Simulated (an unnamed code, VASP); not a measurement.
One calculation of SnS2, two programs

```
S Sn
1.0
     3.66788    0.00000    0.00000
    -1.83394    3.17648    0.00000
     0.00000    0.00000   55.15202
S Sn
6 3
Cartesian
  1.8339 1.0588 20.2829
  0.0000 2.1177 23.2449
  1.8339 1.0588 26.0971
  0.0000 2.1177 29.0549
  1.8339 1.0588 31.9071
  0.0000 2.1177 34.8691
  0.0000 0.0000 21.7651
  0.0000 0.0000 27.5760
  0.0000 0.0000 33.3869
```

Alike in both runs: functional PBE; dispersion D3(BJ); k mesh 9 × 9 × 1; no spin polarisation.

The unnamed code relaxed the structure, and its values are those at the end. VASP's run is a single point on that final structure, the one shown.

|  | VASP | unnamed code |
| --- | --- | --- |
| version | VASP 6.6.1 | unnamed code |
| potentials or method | VASP PAW PBE potentials, release 64 (S, Sn_d) | scalar-relativistic, plane waves, PAW |
| plane-wave cutoff (eV) | 400 | 420 |
| occupations | gaussian, width 0.01 eV | fixed |
| valence electrons in the cell | 78 | 78 |

VASP gave:

```
gap on the k mesh at the Fermi level (eV) : 1.48
least direct gap on the mesh (eV)         : 1.72
```

Question: Estimate the unnamed code's values.

Answer: gap on the k mesh at the Fermi level (eV): 1.47; least direct gap on the mesh (eV): 1.72.

The unnamed code's warnings: xc potential rough in thin density.

How long it took:

- unnamed code: 24 s of wall time on 4 threads of an Arm Neoverse V1, started by `dft run input.yaml --threads 4 --pin off --max-ram 10240MiB --backend cpu --events-out ev --progress --plain --runs-dir out`.

Each time is that of a single run on a host shared with other jobs, which can slow it. The unnamed code's time covers its whole relaxation, of 2 steps. The unnamed code was a development build. These times show the scale of the cost.
